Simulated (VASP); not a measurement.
# Zn7CdTe8 (F-43m) in VASP: further runs, part 2 of 2

VASP 6.6.1.

### Step 3. Single point, PBEsol

This run uses another cell than the first one, of 28.67 Å³/atom.

Input file INCAR:

```
SYSTEM = Zn7CdTe8
ALGO = Normal ; EDIFF = 1E-6
ENCUT = 500 ; GGA = PS
GGA_COMPAT = .False. ; ISIF = 2
ISMEAR = 0 ; LASPH = .True.
LCHARG = .False. ; LREAL = .False.
LWAVE = .False. ; NBANDS = 86
NELM = 120 ; PREC = Accurate
SIGMA = 0.1
```

Input file KPOINTS:

```
k-points
0
Gamma
  4 4 4
  0 0 0
```

Input file POSCAR:

```
Zn7CdTe8
1.0
   -6.1209922974      6.1209922974      0.0000000000
   -6.1209922974      0.0000000000      6.1209922974
    0.0000000000      6.1209922974      6.1209922974
Zn Cd Te
7 1 8
Direct
    0.0000000000      0.0000000000      0.0000000000
    0.5008807793     -0.0008807793     -0.0008807793
   -0.0008807793      0.5008807793     -0.0008807793
   -0.0008807793     -0.0008807793      0.5008807793
    0.5008807793      0.5008807793     -0.0008807793
    0.5008807793     -0.0008807793      0.5008807793
   -0.0008807793      0.5008807793      0.5008807793
    0.5000000000      0.5000000000      0.5000000000
    0.8749978683      0.8749978683      0.3750063951
    0.3700817590      0.8897547231      0.3700817590
    0.8897547231      0.3700817590      0.3700817590
    0.8749978683      0.8749978683      0.8749978683
    0.3700817590      0.3700817590      0.3700817590
    0.3750063951      0.8749978683      0.8749978683
    0.8749978683      0.3750063951      0.8749978683
    0.3700817590      0.3700817590      0.8897547231
```

Potentials or basis: VASP PAW PBE potentials, release 64 (Zn, Cd, Te).

Started as:

```bash
cat potpaw_PBE.64/Zn/POTCAR potpaw_PBE.64/Cd/POTCAR potpaw_PBE.64/Te/POTCAR > POTCAR
mpirun -np 1 vasp_std > vasp.out
```

OUTCAR:

```text
SYSTEM = Zn7CdTe8
   EDIFF = 1E-6
   ENCUT = 500
   GGA = PS
   ISIF = 2
   ISMEAR = 0
   LASPH = .True.
   LREAL = .False.
   NELM = 120
   PREC = Accurate

 ion  position               nearest neighbor table
   1  0.000  0.000  0.000-   9 2.65  12 2.65  15 2.65  14 2.65
   2  0.501  0.999  0.999-  10 2.62  16 2.62  14 2.64  12 2.64
   3  0.999  0.501  0.999-  11 2.62  16 2.62  15 2.64  12 2.64
   4  0.999  0.999  0.501-  10 2.62  11 2.62   9 2.64  12 2.64
   5  0.501  0.501  0.999-  16 2.62  13 2.62  14 2.64  15 2.64
   6  0.501  0.999  0.501-  10 2.62  13 2.62  14 2.64   9 2.64
[... 8 lines left out ...]
  15  0.875  0.375  0.875-   3 2.64   5 2.64   7 2.64   1 2.65
  16  0.370  0.370  0.890-   5 2.62   3 2.62   2 2.62   8 2.75

  LATTYP: Found a face centered cubic cell.
 ALAT       =    12.2419845948

  Lattice vectors:

 A1 = (  -6.1209922974,   6.1209922974,   0.0000000000)
 A2 = (  -6.1209922974,   0.0000000000,   6.1209922974)
 A3 = (   0.0000000000,   6.1209922974,   6.1209922974)

Analysis of symmetry for initial positions (statically):
[... 190 lines left out ...]

 k-point     1 :       0.0000    0.0000    0.0000
  band No.  band energies     occupation
      1      -8.7386      2.00000
      2      -7.9146      2.00000
      3      -7.9146      2.00000
      4      -7.9146      2.00000
      5      -7.8662      2.00000
      6      -7.6080      2.00000
[... 685 lines left out ...]
     83       7.0222      0.00000
     84       7.2493      0.00000
 [bands above 84 left out]

------------------------ aborting loop because EDIFF is reached ----------------------------------------

  FORCE on cell =-STRESS in cart. coord.  units (eV):
  Direction    XX          YY          ZZ          XY          YZ          ZX
  --------------------------------------------------------------------------------------
  -------------------------------------------------------------------------------------
  Total        0.3252353      0.3252353      0.3252353     -0.0000000      0.0000000      0.0000000
  in kB        1.1360902      1.1360902      1.1360902     -0.0000000      0.0000000      0.0000000
  external PRESSURE =       1.1360902 kB  Pullay stress =       0.0000000 kB

 VOLUME and BASIS-vectors are now :
 -----------------------------------------------------------------------------
  energy-cutoff  :      500.00
  volume of cell :      458.66
      direct lattice vectors                 reciprocal lattice vectors
    -6.120992297  6.120992297  0.000000000    -0.081686102  0.081686102 -0.081686102
    -6.120992297  0.000000000  6.120992297    -0.081686102 -0.081686102  0.081686102
     0.000000000  6.120992297  6.120992297     0.081686102  0.081686102  0.081686102

 POSITION                                       TOTAL-FORCE (eV/Angst)
 -----------------------------------------------------------------------------------
      0.00000      0.00000      0.00000         0.000000     -0.000000      0.000000
     -9.18149      9.18149     12.23120         0.000000     -0.000000     -0.000839
     -9.18149     12.23120      9.18149         0.000000     -0.000839     -0.000000
    -12.23120      9.18149      9.18149         0.000839     -0.000000     -0.000000
     -6.13177      9.18149      9.18149        -0.000839     -0.000000     -0.000000
     -9.18149      6.13177      9.18149         0.000000      0.000839     -0.000000
[... 8 lines left out ...]
     -7.65127     10.71171      7.65127         0.000144      0.000144     -0.000144
     -4.53054      7.71145      7.71145         0.001430      0.001430      0.001430
 -----------------------------------------------------------------------------------
    total drift:                                0.000004     -0.000004     -0.000004

  FREE ENERGIE OF THE ION-ELECTRON SYSTEM (eV)
  ---------------------------------------------------
  free  energy   TOTEN  =       -46.7731374595 eV

  energy  without entropy=      -46.7731374595  energy(sigma->0) =      -46.77313746
```

stdout:

```text
POSCAR found type information on POSCAR ZnCdTe
 POSCAR found :  3 types and      16 ions
 scaLAPACK will be used
 -----------------------------------------------------------------------------
|                                                                             |
|                                                                             |
|     You enforced a specific xc type in the INCAR file but a different       |
|     I HOPE YOU KNOW WHAT YOU ARE DOING!                                     |
|                                                                             |
 -----------------------------------------------------------------------------

 LDA part: xc-table for (Slater+PW92), standard interpolation
 POSCAR, INCAR and KPOINTS ok, starting setup
 FFT: planning ... GRIDC
 FFT: planning ... GRID_SOFT
 FFT: planning ... GRID
 WAVECAR not read
 entering main loop
```

Wall time 7.4 min (1 thread of Oxide Virtual Turin-like, shared host); peak memory 0.66 GiB.

What came out:

| Property | Result |
| --- | --- |
| Free energy | -46.7731 eV |
| Pressure | 0.1 GPa |
| Band gap on the k mesh | 1.08 eV |

Forces on the atoms (eV/Å):
```
Zn   0.000  0.000  0.000
Zn   0.000  0.000 -0.001
Zn   0.000 -0.001  0.000
Zn   0.001  0.000  0.000
Zn  -0.001  0.000  0.000
Zn   0.000  0.001  0.000
Zn   0.000  0.000  0.001
Cd   0.000  0.000  0.000
Te   0.000  0.000  0.000
Te  -0.001 -0.001  0.001
Te  -0.001  0.001 -0.001
Te   0.000  0.000  0.000
Te   0.001 -0.001 -0.001
Te   0.000  0.000  0.000
Te   0.000  0.000  0.000
Te   0.001  0.001  0.001
```

Caveat: the PAW data sets were made with another functional, which shifts forces and pressure a little; spin-orbit coupling is left out, which moves the levels of the heavy elements.

### Step 4. Single point, PBEsol

This run uses another cell than the first one, of 28.67 Å³/atom.

Input file INCAR:

```
  PREC = Accurate
  ENCUT = 500
  EDIFF = 1E-6
  ISMEAR = 0
  SIGMA = 0.02
  LREAL = F
  LASPH = T
  NELM = 120
  ALGO = Normal
  ISIF = 2
  LWAVE = F
  LCHARG = F
  GGA = PS
  NBANDS = 86
  GGA_COMPAT = F
```

Input file KPOINTS:

```
Automatic mesh
0
Gamma
  4 4 4
```

POSCAR is that of step 3.

Potentials or basis: VASP PAW PBE potentials, release 64 (Zn, Cd, Te).

Started as:

```bash
cat potpaw_PBE.64/Zn/POTCAR potpaw_PBE.64/Cd/POTCAR potpaw_PBE.64/Te/POTCAR > POTCAR
mpirun -np 1 vasp_std > vasp.out
```

OUTCAR:

```text
PREC = Accurate
   ENCUT = 500
   EDIFF = 1E-6
   ISMEAR = 0
   LREAL = F
   LASPH = T
   NELM = 120
   ISIF = 2
   GGA = PS

 ion  position               nearest neighbor table
   1  0.000  0.000  0.000-   9 2.65  12 2.65  15 2.65  14 2.65
   2  0.501  0.999  0.999-  10 2.62  16 2.62  14 2.64  12 2.64
   3  0.999  0.501  0.999-  11 2.62  16 2.62  15 2.64  12 2.64
   4  0.999  0.999  0.501-  10 2.62  11 2.62   9 2.64  12 2.64
   5  0.501  0.501  0.999-  16 2.62  13 2.62  14 2.64  15 2.64
   6  0.501  0.999  0.501-  10 2.62  13 2.62  14 2.64   9 2.64
[... 8 lines left out ...]
  15  0.875  0.375  0.875-   3 2.64   5 2.64   7 2.64   1 2.65
  16  0.370  0.370  0.890-   5 2.62   3 2.62   2 2.62   8 2.75

  LATTYP: Found a face centered cubic cell.
 ALAT       =    12.2419845948

  Lattice vectors:

 A1 = (  -6.1209922974,   6.1209922974,   0.0000000000)
 A2 = (  -6.1209922974,   0.0000000000,   6.1209922974)
 A3 = (   0.0000000000,   6.1209922974,   6.1209922974)

Analysis of symmetry for initial positions (statically):
=====================================================================
 Subroutine PRICEL returns:
 Original cell was already a primitive cell.

 Routine SETGRP: Setting up the symmetry group for a
 face centered cubic supercell.

 Subroutine GETGRP returns: Found 24 space group operations
 (whereof 24 operations were pure point group operations)
 out of a pool of 48 trial point group operations.

The static configuration has the point symmetry T_d .

Analysis of symmetry for dynamics (positions and initial velocities):
=====================================================================
 Subroutine PRICEL returns:
 Original cell was already a primitive cell.

 Routine SETGRP: Setting up the symmetry group for a
 face centered cubic supercell.

 Subroutine GETGRP returns: Found 24 space group operations
 (whereof 24 operations were pure point group operations)
 out of a pool of 48 trial point group operations.

The dynamic configuration has the point symmetry T_d .
[... 134 lines left out ...]
   LORBIT       =      0    0 simple, 1 ext, 2 COOP (PROOUT), +10 PAW based schemes
   GGA     = PS    functional components
   LHFCALC =     F    Hartree Fock is set to
   AEXX    =    0.0000 exact exchange contribution
   IVDW    =     0    specifies the selected vdW correction
   LEPSILON=     F    determine dielectric tensor
   LRPA    =     F    only Hartree local field effects (RPA)
 non-spin polarized calculation
 Gauss-broadening in eV      SIGMA  =   0.02
  energy-cutoff  :      500.00
  volume of cell :      458.66
 maximum number of plane-waves:     11702
   NGX = 31   NGY = 31   NGZ = 31

 number of electron     144.0000091 magnetization

 Free energy of the ion-electron system (eV)
  ---------------------------------------------------
  ext. energy  EPLUGINS =         0.00000000
  ---------------------------------------------------
  free energy    TOTEN  =       -46.77313746 eV

  energy without entropy =      -46.77313746  energy(sigma->0) =      -46.77313746

 E-fermi :   3.1909     XC(G=0):  -9.1516

 val. band max:        3.1015513981   @ k =   0.0000   0.0000   0.0000
 cond. band min:       4.1841352462   @ k =   0.0000   0.0000   0.0000
 fundamental gap:      1.0825838481
 Fermi energy:         3.1909210657

 k-point     1 :       0.0000    0.0000    0.0000
  band No.  band energies     occupation
      1      -8.7386      2.00000
      2      -7.9146      2.00000
      3      -7.9146      2.00000
      4      -7.9146      2.00000
      5      -7.8662      2.00000
      6      -7.6080      2.00000
[... 685 lines left out ...]
     83       7.0222      0.00000
     84       7.2493      0.00000
 [bands above 84 left out]

------------------------ aborting loop because EDIFF is reached ----------------------------------------

  FORCE on cell =-STRESS in cart. coord.  units (eV):
  Direction    XX          YY          ZZ          XY          YZ          ZX
  --------------------------------------------------------------------------------------
  -------------------------------------------------------------------------------------
  Total        0.3252353      0.3252353      0.3252353     -0.0000000     -0.0000000      0.0000000
  in kB        1.1360901      1.1360901      1.1360901     -0.0000000     -0.0000000      0.0000000
  external PRESSURE =       1.1360901 kB  Pullay stress =       0.0000000 kB

 VOLUME and BASIS-vectors are now :
 -----------------------------------------------------------------------------
  energy-cutoff  :      500.00
  volume of cell :      458.66
      direct lattice vectors                 reciprocal lattice vectors
    -6.120992297  6.120992297  0.000000000    -0.081686102  0.081686102 -0.081686102
    -6.120992297  0.000000000  6.120992297    -0.081686102 -0.081686102  0.081686102
     0.000000000  6.120992297  6.120992297     0.081686102  0.081686102  0.081686102

 POSITION                                       TOTAL-FORCE (eV/Angst)
 -----------------------------------------------------------------------------------
      0.00000      0.00000      0.00000        -0.000000     -0.000000     -0.000000
     -9.18149      9.18149     12.23120        -0.000000     -0.000000     -0.000839
     -9.18149     12.23120      9.18149        -0.000000     -0.000839     -0.000000
    -12.23120      9.18149      9.18149         0.000839     -0.000000     -0.000000
     -6.13177      9.18149      9.18149        -0.000839     -0.000000     -0.000000
     -9.18149      6.13177      9.18149        -0.000000      0.000839     -0.000000
[... 8 lines left out ...]
     -7.65127     10.71171      7.65127         0.000144      0.000144     -0.000144
     -4.53054      7.71145      7.71145         0.001430      0.001430      0.001430
 -----------------------------------------------------------------------------------
    total drift:                                0.000004     -0.000004     -0.000004

  FREE ENERGIE OF THE ION-ELECTRON SYSTEM (eV)
  ---------------------------------------------------
  free  energy   TOTEN  =       -46.7731374595 eV

  energy  without entropy=      -46.7731374595  energy(sigma->0) =      -46.77313746
```

It took 8.5 min on 1 thread of Oxide Virtual Turin-like, shared host; peak memory 0.66 GiB.

What came out:

- Free energy: -46.7731 eV
- Pressure: 0.1 GPa
- Band gap on the k mesh: 1.08 eV

Forces on the atoms (eV/Å):
```
Zn   0.000  0.000  0.000
Zn   0.000  0.000 -0.001
Zn   0.000 -0.001  0.000
Zn   0.001  0.000  0.000
Zn  -0.001  0.000  0.000
Zn   0.000  0.001  0.000
Zn   0.000  0.000  0.001
Cd   0.000  0.000  0.000
Te   0.000  0.000  0.000
Te  -0.001 -0.001  0.001
Te  -0.001  0.001 -0.001
Te   0.000  0.000  0.000
Te   0.001 -0.001 -0.001
Te   0.000  0.000  0.000
Te   0.000  0.000  0.000
Te   0.001  0.001  0.001
```

Caveat: the PAW data sets were made with another functional, which shifts forces and pressure a little; spin-orbit coupling is left out, which moves the levels of the heavy elements.

### Step 5. Summary

```tsv
cell	smearing	gap on the mesh (eV)	pressure (GPa)
a = 8.644 Å, angles 60.0°, 16 atoms, atomic positions A	gaussian 0.1 eV	1.12	0.6
a = 8.656 Å, angles 60.0°, 16 atoms, atomic positions B	gaussian 0.1 eV	1.08	0.1
a = 8.656 Å, angles 60.0°, 16 atoms, atomic positions B	gaussian 0.02 eV	1.08	0.1
```

Alike in all rows: task single point; level PBEsol; potentials or basis VASP PAW PBE potentials, release 64 (Zn, Cd, Te); no spin polarisation; k mesh 4 × 4 × 4; cutoff (eV) 500.

Caveats: the PAW data sets were made with another functional, which shifts forces and pressure a little; spin-orbit coupling is left out, which moves the levels of the heavy elements.

Total energies depend on the potentials used, so only differences within one code and one set of settings carry meaning.
